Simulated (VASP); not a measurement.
# InGaSe (R-3m) in VASP: single point with PBE

Aim: the single point of InGaSe with PBE.

Everything below comes from runs of VASP 6.6.1. Logs are shortened: lines on timing, memory, paths and dates and some standing lists are left out, and cuts for length are marked.

## Step 1: The cell of the first run

The structure is trigonal, space group R-3m (No. 166). Conventional cell: a = 5.408 Å, b = 5.408 Å, c = 16.905 Å, α = 90.00°, β = 90.00°, γ = 120.00°. In (site symmetry 3m) has 4 Se at 2.75 to 3.13 Å and 4 Ga at 2.79 to 3.13 Å within 3.6 Å. Ga (site symmetry 3m) has 1 Ga at 2.68 Å and 4 In at 2.79 to 3.13 Å and 3 Se at 3.12 Å within 3.5 Å. Se (site symmetry 3m) has 4 In at 2.75 to 3.13 Å and 3 Ga at 3.12 Å and 1 Se at 3.14 Å within 3.6 Å.

The cell was generated, and may not be a known phase.

## Step 2: Single point, PBE

Input file INCAR:

```
SYSTEM = InGaSe
PREC = Accurate
ENCUT = 500
EDIFF = 1E-6
ISMEAR = 0
SIGMA = 0.15
LREAL = .FALSE.
LASPH = .TRUE.
NELM = 120
ALGO = Normal
ISIF = 2
LWAVE = .FALSE.
LCHARG = .FALSE.
GGA = PE
NBANDS = 41
GGA_COMPAT = .FALSE.
```

Input file KPOINTS:

```
regular mesh
0
G
  3 3 3
  0 0 0
```

Input file POSCAR:

```
InGaSe
1.0
    2.7038610728      1.5610749162      5.6349440052
   -2.7038610728      1.5610749162      5.6349440052
    0.0000000000     -3.1221498385      5.6349440035
In Ga Se
2 2 2
Direct
    0.7446047036      0.7446047036      0.7446047036
    0.2553952964      0.2553952964      0.2553952964
    0.5793647566      0.5793647566      0.5793647566
    0.4206352434      0.4206352434      0.4206352434
    0.0928999458      0.0928999458      0.0928999458
    0.9071000542      0.9071000542      0.9071000542
```

Potentials or basis: VASP PAW PBE potentials, release 64 (In_d, Ga_d, Se).

On the command line:

```bash
$ cat potpaw_PBE.64/In_d/POTCAR potpaw_PBE.64/Ga_d/POTCAR potpaw_PBE.64/Se/POTCAR > POTCAR
$ mpirun -np 1 vasp_std > vasp.out
```

OUTCAR:

```text
SYSTEM = InGaSe
   PREC = Accurate
   ENCUT = 500
   EDIFF = 1E-6
   ISMEAR = 0
   LREAL = .FALSE.
   LASPH = .TRUE.
   NELM = 120
   ISIF = 2
   GGA = PE

 ion  position               nearest neighbor table
   1  0.745  0.745  0.745-   6 2.75   3 2.79   4 3.13   4 3.13   4 3.13   5 3.13   5 3.13   5 3.13

   2  0.255  0.255  0.255-   5 2.75   4 2.79   3 3.13   3 3.13   3 3.13   6 3.13   6 3.13   6 3.13

   3  0.579  0.579  0.579-   4 2.68   1 2.79   2 3.13   2 3.13   2 3.13
   4  0.421  0.421  0.421-   3 2.68   2 2.79   1 3.13   1 3.13   1 3.13
   5  0.093  0.093  0.093-   2 2.75   1 3.13   1 3.13   1 3.13
   6  0.907  0.907  0.907-   1 2.75   2 3.13   2 3.13   2 3.13

  LATTYP: Found a trigonal (rhomboedric) cell.
 ALAT       =     6.4420814600
 COS(alpha) =     0.6476726819

  Lattice vectors:

 A1 = (   2.7038610728,   1.5610749162,   5.6349440052)
 A2 = (  -2.7038610728,   1.5610749162,   5.6349440052)
 A3 = (   0.0000000000,  -3.1221498385,   5.6349440035)

Analysis of symmetry for initial positions (statically):
=====================================================================
 Subroutine PRICEL returns:
 Original cell was already a primitive cell.

 Routine SETGRP: Setting up the symmetry group for a
 trigonal (rhombohedral) supercell.

 Subroutine GETGRP returns: Found 12 space group operations
 (whereof 12 operations were pure point group operations)
 out of a pool of 12 trial point group operations.

The static configuration has the point symmetry D_3d.

Analysis of symmetry for dynamics (positions and initial velocities):
=====================================================================
 Subroutine PRICEL returns:
 Original cell was already a primitive cell.

 Routine SETGRP: Setting up the symmetry group for a
 trigonal (rhombohedral) supercell.

 Subroutine GETGRP returns: Found 12 space group operations
 (whereof 12 operations were pure point group operations)
 out of a pool of 12 trial point group operations.

The dynamic configuration has the point symmetry D_3d.

 Subroutine INISYM returns: Found 12 space group operations
 (whereof 12 operations are pure point group operations),
 and found     1 'primitive' translations

----------------------------------------------------------------------------------------

                                     Primitive cell

  volume of cell :     142.7082

  direct lattice vectors                    reciprocal lattice vectors
     2.703861073  1.561074916  5.634944005     0.184920744  0.106764041  0.059154684
    -2.703861073  1.561074916  5.634944005    -0.184920744  0.106764041  0.059154684
     0.000000000 -3.122149838  5.634944004     0.000000000 -0.213528082  0.059154684

  length of vectors
     6.442081460  6.442081460  6.442081460     0.221570572  0.221570572  0.221570572

  position of ions in fractional coordinates (direct lattice)
     0.744604704  0.744604704  0.744604704
     0.255395296  0.255395296  0.255395296
     0.579364757  0.579364757  0.579364757
     0.420635243  0.420635243  0.420635243
     0.092899946  0.092899946  0.092899946
     0.907100054  0.907100054  0.907100054

  ion indices of the primitive-cell ions
   primitive index   ion index
                 1           1
                 2           2
                 3           3
                 4           4
                 5           5
                 6           6

----------------------------------------------------------------------------------------

 KPOINTS: regular mesh

Automatic generation of k-mesh.
 Grid dimensions read from file:
 generate k-points for:    3    3    3

 Generating k-lattice:

  Cartesian coordinates                     Fractional coordinates (reciprocal lattice)
     0.061640248  0.035588014  0.019718228     0.333333333  0.000000000  0.000000000
    -0.061640248  0.035588014  0.019718228     0.000000000  0.333333333  0.000000000
     0.000000000 -0.071176027  0.019718228     0.000000000  0.000000000  0.333333333

  Length of vectors
     0.073856857  0.073856857  0.073856857

  Shift w.r.t. Gamma in fractional coordinates (k-lattice)
     0.000000000  0.000000000  0.000000000

 Subroutine IBZKPT returns following result:
 ===========================================

 Found      6 irreducible k-points:

 Following reciprocal coordinates:
            Coordinates               Weight
  0.000000  0.000000  0.000000      1.000000
  0.333333  0.000000 -0.000000      6.000000
  0.333333  0.333333 -0.000000      6.000000
 -0.333333  0.333333  0.000000      6.000000
  0.333333  0.333333  0.333333      2.000000
 -0.333333  0.333333  0.333333      6.000000
   k-points           NKPTS =      6   k-points in BZ     NKDIM =      6   number of bands    NBANDS=     41
   number of dos      NEDOS =    301   number of ions     NIONS =      6
   total plane-waves  NPLWV = 110592
   dimension x,y,z NGX =    48 NGY =   48 NGZ =   48
   dimension x,y,z NGXF=    96 NGYF=   96 NGZF=   96
   ions per type =               2   2   2
   NGX,Y,Z   is equivalent  to a cutoff of  12.39, 12.39, 12.39 a.u.
   NGXF,Y,Z  is equivalent  to a cutoff of  24.77, 24.77, 24.77 a.u.
 SYSTEM =  InGaSe
   PREC   = accura    normal or accurate (medium, high low for compatibility)
   ISTART =      0    job   : 0-new  1-cont  2-samecut
   ICHARG =      2    charge: 1-file 2-atom 10-const
   ISPIN  =      1    spin polarized calculation?
   LNONCOLLINEAR =      F non collinear calculations
   LSORBIT =      F    spin-orbit coupling
   LASPH  =      T    aspherical Exc in radial PAW
   ENCUT  =  500.0 eV  36.75 Ry    6.06 a.u.  11.75 11.75 11.75*2*pi/ulx,y,z
   NELM   =    120;   NELMIN=  2; NELMDL= -5     # of ELM steps
   EDIFF  = 0.1E-05   stopping-criterion for ELM
   LREAL  =      F    real-space projection
   EDIFFG = 0.1E-04   stopping-criterion for IOM
   NSW    =      0    number of steps for IOM
   IBRION =     -1    ionic relax: 0-MD 1-quasi-New 2-CG
   NFREE  =      0    steps in history (QN), initial steepest desc. (CG)
   ISIF   =      2    stress and relaxation
   ISYM   =      2    0-nonsym 1-usesym 2-fastsym
   POTIM  = 0.5000    time-step for ionic-motion
   TEBEG  =    0.0;   TEEND  =   0.0 temperature during run
   PSTRESS=    0.0 pullay stress
   NELECT =      64.0000    total number of electrons
   NUPDOWN=      -1.0000    fix difference up-down
   EMIN   =  10.00;   EMAX   =-10.00  energy-range for DOS
   EFERMI =   0.00;   METHOD = LEGACY
   ISMEAR =     0;   SIGMA  =   0.15  broadening in eV -4-tet -1-fermi 0-gaus
   EFERMI_NEDOS =   21; number of points for ismear=-14 and -15
   IALGO  =     38    algorithm
   IMIX   =      4    mixing-type and parameters
     AMIX     =   0.40;   BMIX     =  1.00
     AMIX_MAG =   1.60;   BMIX_MAG =  1.00
  volume/ion in A,a.u.               =      23.78       160.51
  Fermi-wavevector in a.u.,A,eV,Ry     =   1.253098  2.368013 21.364623  1.570256
  Thomas-Fermi vector in A             =   2.386967
   LORBIT       =      0    0 simple, 1 ext, 2 COOP (PROOUT), +10 PAW based schemes
   GGA     = PE    functional components
   LHFCALC =     F    Hartree Fock is set to
   AEXX    =    0.0000 exact exchange contribution
   IVDW    =     0    specifies the selected vdW correction
   LEPSILON=     F    determine dielectric tensor
   LRPA    =     F    only Hartree local field effects (RPA)
 non-spin polarized calculation
 Gauss-broadening in eV      SIGMA  =   0.15
  energy-cutoff  :      500.00
  volume of cell :      142.71
 maximum number of plane-waves:      3631
   NGX = 23   NGY = 23   NGZ = 23

 number of electron      64.0000004 magnetization

 Free energy of the ion-electron system (eV)
  ---------------------------------------------------
  ext. energy  EPLUGINS =         0.00000000
  ---------------------------------------------------
  free energy    TOTEN  =       -18.70309624 eV

  energy without entropy =      -18.67912733  energy(sigma->0) =      -18.69111179

 E-fermi :   5.4974     XC(G=0): -10.0618

 val. band max:        5.3497259698   @ k =   0.3333   0.0000  -0.0000
 cond. band min:       5.5346439106   @ k =   0.0000   0.0000   0.0000
 fundamental gap:      0.1849179408
 Fermi energy:         5.4974386753

 k-point     1 :       0.0000    0.0000    0.0000
  band No.  band energies     occupation
      1      -9.7241      2.00000
      2      -9.5916      2.00000
      3      -9.5916      2.00000
      4      -9.5737      2.00000
      5      -9.5737      2.00000
      6      -9.5677      2.00000
[... 33 lines left out ...]
     40      11.5956      0.00000
     41      13.1858      0.00000

 k-point     2 :       0.3333    0.0000   -0.0000
  band No.  band energies     occupation
      1      -9.7174      2.00000
      2      -9.6108      2.00000
      3      -9.6051      2.00000
      4      -9.6018      2.00000
      5      -9.5839      2.00000
      6      -9.5816      2.00000
[... 33 lines left out ...]
     40      10.1617      0.00000
     41      11.2646      0.00000

 k-point     3 :       0.3333    0.3333   -0.0000
  band No.  band energies     occupation
      1      -9.7121      2.00000
      2      -9.6139      2.00000
      3      -9.5985      2.00000
      4      -9.5959      2.00000
      5      -9.5951      2.00000
      6      -9.5873      2.00000
[... 33 lines left out ...]
     40      10.1805      0.00000
     41      10.6833      0.00000

 k-point     4 :      -0.3333    0.3333    0.0000
  band No.  band energies     occupation
      1      -9.7110      2.00000
      2      -9.6434      2.00000
      3      -9.6244      2.00000
      4      -9.5934      2.00000
      5      -9.5911      2.00000
      6      -9.5824      2.00000
[... 33 lines left out ...]
     40      10.8989      0.00000
     41      11.2987      0.00000

 k-point     5 :       0.3333    0.3333    0.3333
  band No.  band energies     occupation
      1      -9.7159      2.00000
      2      -9.5906      2.00000
      3      -9.5906      2.00000
      4      -9.5891      2.00000
      5      -9.5891      2.00000
      6      -9.5751      2.00000
[... 33 lines left out ...]
     40      10.9152      0.00000
     41      12.0767      0.00000

 k-point     6 :      -0.3333    0.3333    0.3333
  band No.  band energies     occupation
      1      -9.7017      2.00000
      2      -9.6100      2.00000
      3      -9.6021      2.00000
      4      -9.5961      2.00000
      5      -9.5917      2.00000
      6      -9.5858      2.00000
[... 33 lines left out ...]
     40      10.3797      0.00000
     41      10.8620      0.00000

------------------------ aborting loop because EDIFF is reached ----------------------------------------

  FORCE on cell =-STRESS in cart. coord.  units (eV):
  Direction    XX          YY          ZZ          XY          YZ          ZX
  --------------------------------------------------------------------------------------
  -------------------------------------------------------------------------------------
  Total        0.0772762      0.0772762      0.2096275      0.0000000     -0.0000000      0.0000000
  in kB        0.8675756      0.8675756      2.3534762      0.0000000     -0.0000000      0.0000000
  external PRESSURE =       1.3628758 kB  Pullay stress =       0.0000000 kB

 VOLUME and BASIS-vectors are now :
 -----------------------------------------------------------------------------
  energy-cutoff  :      500.00
  volume of cell :      142.71
      direct lattice vectors                 reciprocal lattice vectors
     2.703861073  1.561074916  5.634944005     0.184920744  0.106764041  0.059154684
    -2.703861073  1.561074916  5.634944005    -0.184920744  0.106764041  0.059154684
     0.000000000 -3.122149838  5.634944004     0.000000000 -0.213528082  0.059154684

 POSITION                                       TOTAL-FORCE (eV/Angst)
 -----------------------------------------------------------------------------------
      0.00000     -0.00000     12.58742         0.000000      0.000000     -0.001064
      0.00000     -0.00000      4.31741         0.000000     -0.000000      0.001064
      0.00000     -0.00000      9.79406         0.000000      0.000000     -0.020635
      0.00000     -0.00000      7.11077         0.000000     -0.000000      0.020635
      0.00000     -0.00000      1.57046         0.000000      0.000000     -0.005724
      0.00000     -0.00000     15.33437         0.000000     -0.000000      0.005724
 -----------------------------------------------------------------------------------
    total drift:                               -0.000000     -0.000000      0.000000

  FREE ENERGIE OF THE ION-ELECTRON SYSTEM (eV)
  ---------------------------------------------------
  free  energy   TOTEN  =       -18.7030962448 eV

  energy  without entropy=      -18.6791273261  energy(sigma->0) =      -18.69111179
```

Run time: 52 s. Hardware: 1 thread of Intel Xeon 8481C, shared host; peak memory 0.32 GiB.

Results:

* Free energy: -18.7031 eV
* Pressure: 0.1 GPa
* Largest force: 0.021 eV/Å
* Band gap on the k mesh: zero (bands 32 and 33 overlap by 1.17 eV)

Forces on the atoms (eV/Å):
```
In   0.000  0.000 -0.001
In   0.000  0.000  0.001
Ga   0.000  0.000 -0.021
Ga   0.000  0.000  0.021
Se   0.000  0.000 -0.006
Se   0.000  0.000  0.006
```

Stress tensor (GPa, compression positive):
```
0.09 0.00 0.00
0.00 0.09 0.00
0.00 0.00 0.24
```

Levels at points of the mesh, in eV from the Fermi level:
| k point | band 30 | band 31 | band 32 | band 33 | band 34 | band 35 |
| --- | --- | --- | --- | --- | --- | --- |
| (0.00, 0.00, 0.00) | -3.13 | -2.77 | -0.52 | -0.52 | 0.04 | 0.04 |

Caveat: the k points lie up to 0.46 Å⁻¹ apart, too coarse for converged energies and pressures of a metal; spin-orbit coupling is left out, which moves the levels of the heavy elements.

The gap in the log of VASP goes by the Fermi energy; the results here count the filled bands.